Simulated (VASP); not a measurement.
# SnS (P-1) in VASP: Born charges and dielectric tensor with LDA

Aim: the Born charges and dielectric tensor of SnS with LDA.

Program: VASP 6.6.1. These are calculated values, not measurements. Logs are shortened: lines on timing, memory, paths and dates and some standing lists are left out, and cuts for length are marked.

### Step 1. The cell of the first run

The typed cell holds 4 atoms: a = 4.008 Å, b = 4.009 Å, c = 10.899 Å, α = 81.74°, β = 89.02°, γ = 90.00°.

### Step 2. Born charges and dielectric tensor, LDA

INCAR

```
SYSTEM = SnS
ALGO = Fast
EDIFF = 1E-8
ENCUT = 350
IBRION = 8
ISIF = 2
ISMEAR = 0
LASPH = .True.
LCHARG = .False.
LEPSILON = .True.
LREAL = .False.
LWAVE = .False.
NELM = 80
NSW = 1
PREC = Accurate
SIGMA = 0.02
```

KPOINTS

```
k-points
0
Gamma
  8 8 4
  0 0 0
```

POSCAR

```
SnS
1.0
    4.0075700000     -0.0004700000      0.0118600000
    0.0001500000      4.0087600000      0.0107600000
    0.1548600000      1.5361700000     10.7894600000
Sn S
2 2
Direct
    0.2554600000      0.3012000000      0.3668600000
    0.7445400000      0.6988000000      0.6331400000
    0.2453700000      0.2102700000      0.6022000000
    0.7546300000      0.7897300000      0.3978000000
```

Potentials or basis: VASP PAW LDA potentials, release 64 (Sn_d, S).

On the command line:

```bash
> cat potpaw_LDA.64/Sn_d/POTCAR potpaw_LDA.64/S/POTCAR > POTCAR
> mpirun -np 1 vasp_std > vasp.out
```

OUTCAR:

```text
SYSTEM = SnS
   EDIFF = 1E-8
   ENCUT = 350
   IBRION = 8
   ISIF = 2
   ISMEAR = 0
   LASPH = .True.
   LEPSILON = .True.
   LREAL = .False.
   NELM = 80
   NSW = 1
   PREC = Accurate

 ion  position               nearest neighbor table
   1  0.255  0.301  0.367-   3 2.54   4 2.85   4 2.85   4 2.85   4 2.86
   2  0.745  0.699  0.633-   4 2.54   3 2.85   3 2.85   3 2.85   3 2.86
   3  0.245  0.210  0.602-   1 2.54   2 2.85   2 2.85   2 2.85   2 2.86
   4  0.755  0.790  0.398-   2 2.54   1 2.85   1 2.85   1 2.85   1 2.86

  LATTYP: Found a triclinic cell.
 ALAT       =    11.0597472929
 B/A-ratio  =     0.3624652840
 C/A-ratio  =     0.3623579699
 COS(alpha) =     0.0000719160
 COS(beta)  =     0.0168989068
 COS(gamma) =     0.2209493579

  Lattice vectors:

 A1 = (   0.1547100000,  -2.4725900000,  10.7787000000)
 A2 = (  -0.0001500000,  -4.0087600000,  -0.0107600000)
 A3 = (   4.0075700000,  -0.0004700000,   0.0118600000)

Analysis of symmetry for initial positions (statically):
=====================================================================
 Subroutine PRICEL returns:
 Original cell was already a primitive cell.

 Routine SETGRP: Setting up the symmetry group for a
 triclinic supercell.

 Subroutine GETGRP returns: Found  2 space group operations
 (whereof  2 operations were pure point group operations)
 out of a pool of  2 trial point group operations.

The static configuration has the point symmetry S_2 .

Analysis of symmetry for dynamics (positions and initial velocities):
=====================================================================
 Subroutine PRICEL returns:
 Original cell was already a primitive cell.

 Routine SETGRP: Setting up the symmetry group for a
 triclinic supercell.

 Subroutine GETGRP returns: Found  2 space group operations
 (whereof  2 operations were pure point group operations)
 out of a pool of  2 trial point group operations.

The dynamic configuration has the point symmetry S_2 .

 Subroutine INISYM returns: Found  2 space group operations
 (whereof  2 operations are pure point group operations),
 and found     1 'primitive' translations

----------------------------------------------------------------------------------------

                                     Primitive cell

  volume of cell :     173.2632

  direct lattice vectors                    reciprocal lattice vectors
     4.007570000 -0.000470000  0.011860000     0.249538368  0.000000276 -0.003581638
     0.000150000  4.008760000  0.010760000     0.000134420  0.249549063 -0.035531954
     0.154860000  1.536170000 10.789460000    -0.000274432 -0.000248868  0.092722416

  length of vectors
     4.007587577  4.008774443 10.899369109     0.249564071  0.252066009  0.092723156

  position of ions in fractional coordinates (direct lattice)
     0.255460000  0.301200000  0.366860000
     0.744540000  0.698800000  0.633140000
[... 849 lines left out ...]
[... ionic steps 4 to 9 ...]

--------------------------------------- Ionic step       10  -------------------------------------------

------------------------ aborting loop because EDIFF is reached ----------------------------------------

--------------------------------------- Ionic step       11  -------------------------------------------

------------------------ aborting loop because EDIFF is reached ----------------------------------------

--------------------------------------- Ionic step       12  -------------------------------------------

 Free energy of the ion-electron system (eV)
  ---------------------------------------------------
  ---------------------------------------------------
  free energy    TOTEN  =        -0.12450838 eV

  energy without entropy =       -0.12450838

------------------------ aborting loop because EDIFF is reached ----------------------------------------

 INTERNAL STRAIN TENSOR  FOR ION    3  DIRECTION 3   (eV/Angst):
 -----------------------------------------------------------------------------
     0.47858  0.00961  0.00993
     0.00963  0.47932  0.00670
     0.02657  0.00201-14.17798

 MACROSCOPIC STATIC DIELECTRIC TENSOR (including local field effects in DFT)
 ------------------------------------------------------
          11.871375    -0.000796     0.028369
          -0.000791    11.874534     0.025605
           0.028363     0.025608     2.021462
 ------------------------------------------------------

 PIEZOELECTRIC TENSOR (including local field effects)  for field in x, y, z        (e  Angst)
          XX          YY          ZZ          XY          YZ          ZX
  --------------------------------------------------------------------------------
  x     0.00000     0.00000     0.00000     0.00000     0.00000     0.00000
  y     0.00000     0.00000     0.00000     0.00000     0.00000     0.00000
  z     0.00000     0.00000     0.00000     0.00000     0.00000     0.00000

 PIEZOELECTRIC TENSOR (including local field effects)  for field in x, y, z        (C/m^2)
          XX          YY          ZZ          XY          YZ          ZX
  --------------------------------------------------------------------------------
  x     0.00000     0.00000     0.00000     0.00000     0.00000     0.00000
  y     0.00000     0.00000     0.00000     0.00000     0.00000     0.00000
  z     0.00000     0.00000     0.00000     0.00000     0.00000     0.00000

 BORN EFFECTIVE CHARGES (including local field effects) (in |e|, cummulative output)
 ---------------------------------------------------------------------------------
 ion    1
    1     4.97079     0.00050     0.01359
    2     0.00047     4.97503     0.01256
    3     0.01314     0.01190     0.41560
 ion    2
    1     4.97079     0.00050     0.01359
    2     0.00047     4.97503     0.01256
    3     0.01314     0.01190     0.41560
 ion    3
    1    -4.97079    -0.00050    -0.01359
    2    -0.00047    -4.97503    -0.01256
    3    -0.01314    -0.01190    -0.41560
 ion    4
    1    -4.97079    -0.00050    -0.01359
    2    -0.00047    -4.97503    -0.01256
    3    -0.01314    -0.01190    -0.41560

 INTERNAL STRAIN TENSOR FOR ION    4 for displacements in x,y,z  (eV/Angst):
          X           Y           Z          XY          YZ          ZX
  --------------------------------------------------------------------------------
  x     0.05716     0.03527     0.00835     0.03430     0.04873     3.25512
  y     0.02506     0.02756     0.01051     0.02907     3.33215    -0.05427
  z    -0.47858    -0.47932    14.17798    -0.00963    -0.00201    -0.00993

 SECOND DERIVATIVES (NOT SYMMETRIZED)
 ------------------------------------
               1X          1Y          1Z          2X          2Y          2Z          3X          3Y          3Z          4X          4Y          4Z
  1X    -0.330070   -0.021519    0.027116    0.408043    0.011236    0.002711   -0.328569    0.004513   -0.021000    0.250595    0.005770   -0.008827
  1Y    -0.020254   -0.226658    0.007192    0.009937    0.376001    0.009407    0.004473   -0.364388   -0.014498    0.005843    0.215044   -0.002102
  1Z     0.028511    0.010803   -7.742071    0.001611    0.006064   -0.546043   -0.015684   -0.005579    6.851300   -0.014439   -0.011287    1.436814
  2X     0.408043    0.011236    0.002711   -0.330070   -0.021519    0.027116    0.250595    0.005770   -0.008827   -0.328569    0.004513   -0.021000
  2Y     0.009937    0.376001    0.009407   -0.020254   -0.226658    0.007192    0.005843    0.215044   -0.002102    0.004473   -0.364388   -0.014498
  2Z     0.001611    0.006064   -0.546043    0.028511    0.010803   -7.742071   -0.014439   -0.011287    1.436814   -0.015684   -0.005579    6.851300
  3X    -0.338169    0.000029   -0.013796    0.238824    0.001318   -0.011212   -1.850031   -0.001944    0.012257    1.949376    0.000597    0.012751
  3Y    -0.000200   -0.337411   -0.010830    0.001220    0.238407   -0.011431   -0.001296   -1.857281    0.013175    0.000275    1.956284    0.009086
  3Z    -0.017524   -0.017799    6.869575   -0.007000   -0.004206    1.454816    0.010603    0.008515   -7.073967    0.013921    0.013490   -1.250425
  4X     0.238824    0.001318   -0.011212   -0.338169    0.000029   -0.013796    1.949376    0.000597    0.012751   -1.850031   -0.001944    0.012257
  4Y     0.001220    0.238407   -0.011431   -0.000200   -0.337411   -0.010830    0.000275    1.956284    0.009086   -0.001296   -1.857281    0.013175
  4Z    -0.007000   -0.004206    1.454816   -0.017524   -0.017799    6.869575    0.013921    0.013490   -1.250425    0.010603    0.008515   -7.073967

 Eigenvectors and eigenvalues of the dynamical matrix
 ----------------------------------------------------

   1 f  =    8.972828 THz    56.377938 2PiTHz  299.301310 cm-1    37.108616 meV
             X         Y         Z           dx          dy          dz
      1.080631  1.770878  3.964492     0.001079    0.000724   -0.325530
      3.081949  3.773582  6.847588     0.001079    0.000724   -0.325530
      1.076626  1.767888  6.502585    -0.001891   -0.001610    0.627712
      3.085954  3.776572  4.309495    -0.001891   -0.001610    0.627712
[... 71 lines left out ...]
  12 f/i=    1.038337 THz     6.524063 2PiTHz   34.635189 cm-1     4.294214 meV
             X         Y         Z           dx          dy          dz
      1.080631  1.770878  3.964492     0.067485   -0.377354    0.006346
      3.081949  3.773582  6.847588     0.067485   -0.377354    0.006346
      1.076626  1.767888  6.502585    -0.116745    0.582544    0.004752
      3.085954  3.776572  4.309495    -0.116745    0.582544    0.004752

--------------------------------------------------------------------------------------------------------

 MACROSCOPIC STATIC DIELECTRIC TENSOR IONIC CONTRIBUTION
 ------------------------------------------------------
           7.703808   -55.316959    -0.134753
         -55.316959   397.201807     0.965736
          -0.134753     0.965736     0.045767
 ------------------------------------------------------

 ELASTIC MODULI CONTR FROM IONIC RELAXATION (kBar)
 Direction    XX          YY          ZZ          XY          YZ          ZX
 --------------------------------------------------------------------------------
 XX        -229.9653   -229.2748   -118.0988      1.7481      6.9915     -1.7419
 YY        -229.2748   -229.3102   -118.3518      1.5199      6.9613      1.9955
 ZZ        -118.0988   -118.3518   -724.1930      1.2486      5.5958      2.8987
 XY           1.7481      1.5199      1.2486     -0.1300      0.3625      0.2965
 YZ           6.9915      6.9613      5.5958      0.3625    -76.4910      5.9645
 ZX          -1.7419      1.9955      2.8987      0.2965      5.9645    -69.0684
 --------------------------------------------------------------------------------

 PIEZOELECTRIC TENSOR IONIC CONTR  for field in x, y, z        (C/m^2)
          XX          YY          ZZ          XY          YZ          ZX
  --------------------------------------------------------------------------------
  x    -0.00000    -0.00000    -0.00000     0.00000    -0.00000     0.00000
  y     0.00000     0.00000     0.00000    -0.00000     0.00000    -0.00000
  z     0.00000     0.00000     0.00000    -0.00000     0.00000     0.00000
```

It took 35 min on 1 thread of Intel Xeon 6975P-C (Granite Rapids), shared host; peak memory 0.88 GiB.

What came out:

* Band gap on the k mesh: 1.09 eV (least direct gap 1.23 eV)
* Electronic dielectric tensor (diagonal): 11.87, 11.87, 2.02
* Born charges (mean of the diagonal): Sn +3.45; S -3.45 e
* Highest phonon frequency at Γ, LO-TO splitting left out: 299 cm⁻¹
* Most unstable mode: 35i cm⁻¹

Phonon frequencies in cm⁻¹ (negative: imaginary):
```csv
q point,frequencies
"(0.000, 0.000, 0.000)",-35 -32 0 2 3 34 39 63 180 180 249 299
```

Electronic dielectric tensor:
```
11.87  0.00  0.03
 0.00 11.87  0.03
 0.03  0.03  2.02
```

Born effective charge tensors (e):
atom 1, Sn
```
4.97 0.00 0.01
0.00 4.98 0.01
0.01 0.01 0.42
```
atom 2, Sn
```
4.97 0.00 0.01
0.00 4.98 0.01
0.01 0.01 0.42
```
atom 3, S
```
-4.97  0.00 -0.01
 0.00 -4.98 -0.01
-0.01 -0.01 -0.42
```
atom 4, S
```
-4.97  0.00 -0.01
 0.00 -4.98 -0.01
-0.01 -0.01 -0.42
```

Caveat: some modes are imaginary; spin-orbit coupling is left out, which moves the levels of the heavy elements.
